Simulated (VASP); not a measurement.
Wanted: the native input for a VASP 6.6.1 run.

* Task: single point
* Functional: PBE
* Potentials or basis: VASP PAW PBE potentials, release 64 (V_sv, O)
* Cutoff: 520 eV
* k mesh: 8 × 8 × 8
* Occupations: gaussian, width 0.1 eV
* Spin: collinear spin, ferrimagnetic start
* Starting moments: [1.36, -0.66, -0.8, -0.8] μB
* Dipole correction: no
* Further INCAR settings: ALGO = Normal; EDIFF = 1e-06; NBANDS = 28

The structure of VO3 lies in POSCAR:

```
VO3
1.0
   -1.6490232747      1.6490232747      2.9218030930
    1.6490232747     -1.6490232747      2.9218030930
    1.6490232747      1.6490232747     -2.9218030930
V O
1 3
Direct
    0.0000000000      0.0000000000      0.0000000000
    0.5000000000      0.5000000000      0.0000000000
    0.2500000000      0.7500000000      0.5000000000
    0.7500000000      0.2500000000      0.5000000000
```

The input as run:

INCAR

```
  PREC = Accurate
  ENCUT = 520
  EDIFF = 1E-6
  ISMEAR = 0
  SIGMA = 0.1
  LREAL = F
  LASPH = T
  NELM = 150
  ALGO = Normal
  ISIF = 2
  LWAVE = F
  LCHARG = F
  ISPIN = 2
  MAGMOM = 1.36 -0.66 -0.8 -0.8
  LORBIT = 11
  LMAXMIX = 4
  GGA = PE
  NBANDS = 28
```

KPOINTS

```
regular mesh
0
Gamma
  8 8 8
```

Potentials or basis: VASP PAW PBE potentials, release 64 (V_sv, O).

Launch:

```bash
$ cat potpaw_PBE.64/V_sv/POTCAR potpaw_PBE.64/O/POTCAR > POTCAR
$ mpirun -np 1 vasp_std > vasp.out
```

Results of the run:

- Pressure: 0.5 GPa
- Band gap on the k mesh: zero (filled and empty bands overlap)
- Net moment: -0.99 μB per cell
- Site moments: V +0.72; O -0.80, -0.38 (each value once) μB
- Valence electrons inside the program's atomic spheres: V 11.08; O 4.81, 4.90 (each value once)

Caveat: semilocal functionals often make such compounds metallic where correlation or magnetic order opens a gap, which also shifts bond lengths.

Wall time 2.8 min on 1 thread of AMD EPYC 7R13 Processor (Zen 3) (shared host), peak memory 0.19 GiB.
